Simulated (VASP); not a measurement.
# Ti12B24F (a cell with a defect) in VASP: single point with PBE

Aim: the single point of Ti12B24F (a cell with a defect) with PBE.

Everything below comes from runs of VASP 6.6.1. Logs are shortened: lines on timing, memory, paths and dates and some standing lists are left out, and cuts for length are marked.

### Step 1. The cell of the first run

The cell holds a defect, 37 atoms: a = 6.064 Å, b = 9.095 Å, c = 6.448 Å, α = 90.00°, β = 90.00°, γ = 120.00°.

### Step 2. Single point, PBE

The input, INCAR:

```
ALGO = Normal ; EDIFF = 1E-6
ENCUT = 520 ; GGA = PE
ISIF = 2 ; ISMEAR = 1
LASPH = T ; LCHARG = F
LREAL = Auto ; LWAVE = F
NBANDS = 136 ; NELM = 60
PREC = Accurate ; SIGMA = 0.1
```

The input, KPOINTS:

```
k-points
0
Gamma
  2 2 2
```

The input, POSCAR:

```
Ti12B24F
1.0
    6.0635047200      0.0000000600      0.0000000000
   -4.5476286100      7.8767236400      0.0000000000
    0.0000000000      0.0000000000      6.4483601600
Ti B F
12 24 1
Direct
   -0.0217614900     -0.0319232600     -0.0244285500
   -0.0111317400     -0.0022762000      0.4975903000
   -0.0014999000      0.3594745300     -0.0212027500
    0.0040634500      0.3346784600      0.5007772200
   -0.0024589100      0.6651361300     -0.0022269400
   -0.0002490900      0.6677395200      0.4957269600
    0.4878269800     -0.0040640200     -0.0033669700
    0.4796674700     -0.0114832200      0.5068885600
    0.5158469900      0.3427812600     -0.0075460100
    0.5189484400      0.3452752900      0.5028123600
    0.4964176100      0.6651428500     -0.0024476400
    0.4955700400      0.6652770200      0.4947007200
    0.2015718000      0.2342113600      0.2929714400
    0.3397892000      0.1126268400      0.2647133000
    0.1611789400      0.2173020800      0.7322087200
    0.3292314600      0.1154360400      0.7469471300
    0.1653891800      0.5517077600      0.2465664900
    0.3371211900      0.4515362100      0.2578716800
    0.1698058800      0.5576561400      0.7391975300
    0.3242123800      0.4437016600      0.7415597300
    0.1675251800      0.8903096900      0.2460443100
    0.3246769900      0.7788786300      0.2463458100
    0.1650640700      0.8847145100      0.7444701300
    0.3280385600      0.7781279300      0.7470743400
    0.6644518100      0.2199736700      0.2486812500
    0.7860277300      0.0963540700      0.2725803800
    0.6636591100      0.2186479500      0.7450234300
    0.8274058000      0.1116270900      0.7412775000
    0.6700058700      0.5571830800      0.2502626000
    0.8264521500      0.4450876200      0.2466322500
    0.6629420300      0.5530211300      0.7430528600
    0.8273341400      0.4476479000      0.7470798200
    0.6651585800      0.8864008700      0.2467883300
    0.8304994800      0.7802552000      0.2475415500
    0.6637871800      0.8866999900      0.7426899200
    0.8210066200      0.7747659400      0.7341065800
    0.0528947400      0.1813904000      0.0967055900
```

Potentials or basis: VASP PAW PBE potentials, release 64 (Ti_sv, B, F).

Command:

```bash
cat potpaw_PBE.64/Ti_sv/POTCAR potpaw_PBE.64/B/POTCAR potpaw_PBE.64/F/POTCAR > POTCAR
mpirun -np 1 vasp_std > vasp.out
```

OUTCAR:

```text
EDIFF = 1E-6
   ENCUT = 520
   GGA = PE
   ISIF = 2
   ISMEAR = 1
   LASPH = T
   LREAL = Auto
   NELM = 60
   PREC = Accurate

 ion  position               nearest neighbor table
   1  0.978  0.968  0.976-  37 1.92  36 2.18  23 2.22  35 2.24  34 2.29  16 2.38  21 2.38  33 2.41
                            28 2.45  15 2.51   5 2.82  11 2.85
   2  0.989  0.998  0.498-  13 2.29  15 2.30  36 2.33  35 2.33  33 2.35  28 2.35  26 2.35  34 2.35
                            14 2.38  16 2.40  21 2.41  23 2.41
   3  0.999  0.359  0.979-  37 1.96  32 2.19  19 2.20  17 2.30  20 2.31  27 2.33  30 2.34  28 2.48
                            25 2.48  18 2.54  15 2.54   5 2.79   9 2.86  11 2.91
   4  0.004  0.335  0.501-  13 2.27  20 2.29  15 2.30  19 2.33  28 2.34  18 2.35  17 2.37  27 2.38
                            26 2.40  25 2.41  32 2.41  30 2.44
   5  0.998  0.665  0.998-  22 2.35  32 2.36  30 2.36  29 2.37  24 2.37  23 2.38  21 2.39  17 2.39
                            34 2.40  31 2.41  19 2.42  36 2.47   3 2.79   1 2.82
   6  1.000  0.668  0.496-  23 2.34  22 2.34  29 2.35  36 2.35  19 2.36  24 2.37  32 2.37  30 2.38
                            21 2.38  31 2.38  34 2.39  17 2.40   8 2.91
   7  0.488  0.996  0.997-  21 2.33  22 2.35  23 2.35  24 2.35  26 2.37  27 2.39  16 2.40  25 2.40
                            33 2.41  35 2.42  14 2.42  28 2.43
   8  0.480  0.989  0.507-  26 2.21  23 2.25  24 2.27  14 2.32  35 2.33  21 2.35  22 2.36  16 2.37
                            28 2.37  27 2.38  33 2.45  25 2.47   6 2.91
   9  0.516  0.343  0.992-  32 2.28  31 2.31  30 2.31  29 2.37  27 2.37  16 2.39  25 2.41  20 2.42
                            18 2.48  15 2.51  14 2.52  13 2.55   3 2.86
  10  0.519  0.345  0.503-  13 2.15  31 2.25  32 2.26  30 2.31  29 2.33  27 2.36  20 2.37  18 2.39
                            14 2.39  15 2.39  16 2.40  25 2.40
  11  0.496  0.665  0.998-  17 2.37  33 2.37  18 2.38  34 2.38  19 2.39  35 2.40  24 2.40  29 2.40
                            20 2.40  31 2.40  36 2.41  22 2.41   1 2.85   3 2.91
  12  0.496  0.665  0.495-  18 2.27  36 2.30  19 2.33  17 2.36  20 2.36  33 2.36  35 2.37  29 2.37
                            34 2.37  31 2.38  24 2.40  22 2.40
  13  0.202  0.234  0.293-  37 1.49  14 1.70  18 1.73  10 2.15   4 2.27   2 2.29   9 2.55
  14  0.340  0.113  0.265-  13 1.70  25 1.71  21 1.76   8 2.32   2 2.38  10 2.39   7 2.42   9 2.52

  15  0.161  0.217  0.732-  16 1.69  28 1.75  20 1.78   2 2.30   4 2.30  10 2.39   9 2.51   1 2.51
                             3 2.54
  16  0.329  0.115  0.747-  15 1.69  27 1.76  23 1.82   8 2.37   1 2.38   9 2.39   7 2.40  10 2.40
                             2 2.40
  17  0.165  0.552  0.247-  18 1.69  30 1.78  22 1.79   3 2.30  12 2.36  11 2.37   4 2.37   5 2.39
                             6 2.40
  18  0.337  0.452  0.258-  17 1.69  13 1.73  29 1.75  12 2.27   4 2.35  11 2.38  10 2.39   9 2.48
                             3 2.54
  19  0.170  0.558  0.739-  20 1.71  24 1.74  32 1.80   3 2.20  12 2.33   4 2.33   6 2.36  11 2.39
                             5 2.42
  20  0.324  0.444  0.742-  19 1.71  31 1.78  15 1.78   4 2.29   3 2.31  12 2.36  10 2.37  11 2.40
                             9 2.42
  21  0.168  0.890  0.246-  22 1.70  14 1.76  34 1.77   7 2.33   8 2.35   6 2.38   1 2.38   5 2.39
[... 241 lines left out ...]
   IMIX   =      4    mixing-type and parameters
     AMIX     =   0.40;   BMIX     =  1.00
     AMIX_MAG =   1.60;   BMIX_MAG =  1.00
  volume/ion in A,a.u.               =       8.32        56.17
  Fermi-wavevector in a.u.,A,eV,Ry     =   1.470066  2.778022 29.403480  2.161095
  Thomas-Fermi vector in A             =   2.585368
   LORBIT       =      0    0 simple, 1 ext, 2 COOP (PROOUT), +10 PAW based schemes
   GGA     = PE    functional components
   LHFCALC =     F    Hartree Fock is set to
   AEXX    =    0.0000 exact exchange contribution
   IVDW    =     0    specifies the selected vdW correction
   LEPSILON=     F    determine dielectric tensor
   LRPA    =     F    only Hartree local field effects (RPA)
 non-spin polarized calculation
 Methfessel and Paxton  Order N= 1 SIGMA  =   0.10
  energy-cutoff  :      520.00
  volume of cell :      307.98
 maximum number of plane-waves:      8324
 NGX is ok and might be reduce to    48

 number of electron     223.0000021 magnetization

 Free energy of the ion-electron system (eV)
  ---------------------------------------------------
  ext. energy  EPLUGINS =         0.00000000
  ---------------------------------------------------
  free energy    TOTEN  =      -289.23056706 eV

  energy without entropy =     -289.22604482  energy(sigma->0) =     -289.22905965

 E-fermi :  10.2594     XC(G=0): -12.8552

 val. band max:       10.2398293318   @ k =   0.5000   0.5000   0.0000
 cond. band min:      10.2735429237   @ k =   0.0000   0.0000   0.0000
 fundamental gap:      0.0337135920
 Fermi energy:        10.2593655900

 k-point     1 :       0.0000    0.0000    0.0000
  band No.  band energies     occupation
      1     -46.8027      2.00000
      2     -46.7809      2.00000
      3     -46.7462      2.00000
      4     -46.6892      2.00000
      5     -46.6662      2.00000
      6     -46.6203      2.00000
[... 997 lines left out ...]
    122      11.7308     -0.00000
    123      11.7882     -0.00000
 [bands above 123 left out]

------------------------ aborting loop because EDIFF is reached ----------------------------------------

  FORCE on cell =-STRESS in cart. coord.  units (eV):
  Direction    XX          YY          ZZ          XY          YZ          ZX
  --------------------------------------------------------------------------------------
  -------------------------------------------------------------------------------------
  Total       19.9777159     24.6267048     26.4710722     -1.7014810      2.1377722      2.6302104
  in kB      103.9292513    128.1144955    137.7093719     -8.8515450     11.1212447     13.6830357
  external PRESSURE =     123.2510396 kB  Pullay stress =       0.0000000 kB

 VOLUME and BASIS-vectors are now :
 -----------------------------------------------------------------------------
  energy-cutoff  :      520.00
  volume of cell :      307.98
      direct lattice vectors                 reciprocal lattice vectors
     6.063504720  0.000000060  0.000000000     0.164921121  0.095217255  0.000000000
    -4.547628610  7.876723640  0.000000000    -0.000000001  0.126956339  0.000000000
     0.000000000  0.000000000  6.448360160     0.000000000  0.000000000  0.155078187

 POSITION                                       TOTAL-FORCE (eV/Angst)
 -----------------------------------------------------------------------------------
      1.52910      7.62527      6.29084         0.505879      0.070521      0.173171
      1.45873      7.85879      3.20864         0.464380      0.258782     -0.078749
      4.41965      2.83148      6.31164        -0.198530     -0.679031      0.140922
     -1.49735      2.63617      3.22919        -0.619727     -0.361972     -0.567585
      3.02380      5.23909      6.43400        -0.106811      0.270420     -0.364162
      3.02536      5.25960      3.19663        -0.118983     -0.014052     -0.134173
[... 29 lines left out ...]
      1.45483      6.10262      4.73378         0.982314     -0.585613      0.236623
     -0.50417      1.42876      0.62359        -0.138999      0.595265     -1.068776
 -----------------------------------------------------------------------------------
    total drift:                                0.016881     -0.019469     -0.012832

  FREE ENERGIE OF THE ION-ELECTRON SYSTEM (eV)
  ---------------------------------------------------
  free  energy   TOTEN  =      -289.2305670628 eV

  energy  without entropy=     -289.2260448173  energy(sigma->0) =     -289.22905965
```

OSZICAR:

```text
N       E                     dE             d eps       ncg     rms          rms(c)
DAV:   1     0.320955806044E+04    0.32096E+04   -0.99690E+04  2176   0.193E+03
DAV:   2     0.251998085742E+03   -0.29576E+04   -0.28532E+04  2176   0.623E+02
[... 11 lines left out ...]
DAV:  14    -0.289230439160E+03    0.48978E-03   -0.32265E-03  3056   0.364E-01    0.130E-01
DAV:  15    -0.289230597884E+03   -0.15872E-03   -0.15544E-03  2888   0.189E-01    0.685E-02
DAV:  16    -0.289230590505E+03    0.73785E-05   -0.30057E-04  3016   0.131E-01    0.476E-02
DAV:  17    -0.289230561552E+03    0.28953E-04   -0.25263E-04  3048   0.818E-02    0.110E-02
DAV:  18    -0.289230567312E+03   -0.57596E-05   -0.65793E-05  2744   0.382E-02    0.105E-02
DAV:  19    -0.289230567063E+03    0.24925E-06   -0.79215E-06  2592   0.173E-02
   1 F= -.28923057E+03 E0= -.28922906E+03  d E =-.452225E-02
```

Wall time 7.5 min (1 thread of Intel Xeon Platinum 8559C (Emerald Rapids), shared host); peak memory 0.51 GiB.

What came out:

| Property | Result |
| --- | --- |
| Free energy | -289.2306 eV |
| Pressure | 12.3 GPa |
| Largest force | 1.231 eV/Å |
| Band gap on the k mesh | zero (an odd number of electrons rules out a gap without spin polarisation) |

Forces on the atoms (eV/Å):
```
Ti   0.506  0.071  0.173
Ti   0.464  0.259 -0.079
Ti  -0.199 -0.679  0.141
Ti  -0.620 -0.362 -0.568
Ti  -0.107  0.270 -0.364
Ti  -0.119 -0.014 -0.134
Ti   0.057  0.315  0.143
Ti   0.278  0.836 -0.430
Ti  -0.248 -0.538  0.401
Ti  -0.474 -0.956  0.000
Ti  -0.046 -0.012 -0.336
Ti  -0.018  0.144  0.003
B   -0.671 -0.221  0.282
B    0.155 -0.357 -0.169
B   -0.322  0.838  0.080
B    0.438 -0.738  0.200
B   -0.812  0.807  0.148
B    0.739 -0.213 -0.068
B   -0.831  0.384  0.232
B    0.998 -0.337  0.371
B   -0.752  0.148  0.202
B    0.835 -0.699  0.042
B   -0.898  0.360 -0.139
B    0.610 -0.532  0.000
B   -0.163  0.638 -0.119
B    0.903 -0.007  0.756
B   -0.536  0.589  0.157
B    0.449 -0.451  0.181
B   -0.469  0.495 -0.054
B    0.981 -0.196  0.153
B   -0.660  0.637  0.071
B    0.779 -0.262 -0.420
B   -0.854  0.124 -0.106
B    0.622 -0.520 -0.028
B   -0.861  0.171  0.112
B    0.982 -0.586  0.237
F   -0.139  0.595 -1.069
```

Levels at points of the mesh, in eV from the Fermi level:
| k point | band 108 | band 109 | band 110 | band 111 | band 112 | band 113 | band 114 | band 115 | band 116 | band 117 |
| --- | --- | --- | --- | --- | --- | --- | --- | --- | --- | --- |
| (0.00, 0.00, 0.00) | -0.90 | -0.74 | -0.58 | -0.44 | -0.15 | 0.01 | 0.29 | 0.39 | 0.46 | 1.00 |
| (0.50, 0.00, 0.00) | -1.19 | -1.19 | -0.88 | -0.62 | 0.02 | 0.49 | 0.63 | 0.96 | 1.13 | 1.18 |
| (0.00, 0.50, 0.00) | -1.06 | -0.84 | -0.69 | -0.23 | -0.04 | 0.11 | 0.64 | 0.70 | 1.11 | 1.18 |
| (0.50, 0.50, 0.00) | -0.87 | -0.80 | -0.46 | -0.39 | -0.02 | 0.22 | 0.40 | 0.55 | 0.87 | 0.92 |
| (0.00, 0.00, 0.50) | -1.64 | -0.79 | -0.31 | 0.17 | 0.23 | 0.43 | 0.52 | 0.61 | 0.93 | 1.15 |
| (0.50, 0.00, 0.50) | -1.28 | -1.24 | -1.17 | -0.63 | -0.05 | 0.56 | 0.83 | 0.87 | 1.00 | 1.08 |
| (0.00, 0.50, 0.50) | -0.97 | -0.68 | -0.64 | -0.40 | 0.12 | 0.42 | 0.66 | 0.82 | 0.87 | 1.00 |
| (0.50, 0.50, 0.50) | -1.01 | -0.70 | -0.62 | -0.12 | -0.06 | 0.15 | 0.28 | 0.48 | 0.58 | 0.71 |

Caveat: the k points lie up to 0.53 Å⁻¹ apart, too coarse for converged energies and pressures of a metal; an odd number of electrons without spin polarisation forces a metal; a magnetic or distorted state may lie lower.

The gap in the log of VASP goes by the Fermi energy; the results here count the filled bands.